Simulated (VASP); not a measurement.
A run of VASP 6.6.1:

Contents of INCAR:

```
SYSTEM = PdSeS
PREC = Accurate ; ENCUT = 400
EDIFF = 1E-6 ; ISMEAR = 0
SIGMA = 0.1 ; LREAL = .False.
LASPH = .True. ; NELM = 120
ALGO = Normal ; ISIF = 2
LWAVE = .False. ; LCHARG = .False.
LDIPOL = .True. ; IDIPOL = 3
DIPOL = 0.5 0.5 0.500 ; GGA = PE
IVDW = 12 ; NBANDS = 18
GGA_COMPAT = .False. ; NELMDL = -8
```

Contents of KPOINTS:

```
Automatic mesh
0
Gamma
  15 15 1
  0 0 0
```

POSCAR

```
PdSeS
1.0
    3.5770000000      0.0000000000      0.0000000000
   -1.7885000000      3.0977728693      0.0000000000
    0.0000000000      0.0000000000     32.0000000000
Pd S Se
1 1 1
Direct
    0.0000000000      0.0000000000      0.5023828046
    0.3333333333      0.6666666667      0.5432922307
    0.3333333333      0.6666666667      0.4542609807
```

Potentials or basis: VASP PAW PBE potentials, release 64 (Pd, S, Se).

The run is started by

```console
$ cat potpaw_PBE.64/Pd/POTCAR potpaw_PBE.64/S/POTCAR potpaw_PBE.64/Se/POTCAR > POTCAR
$ mpirun -np 1 vasp_std > vasp.out
```

Hardware: 1 thread of Intel Xeon 8481C, on a shared host.

Estimate the wall time of this run.

It took 3 min on 1 thread of Intel Xeon 8481C, on a shared host, peak memory 0.43 GiB. Counts: scf iterations 26, k points 27.
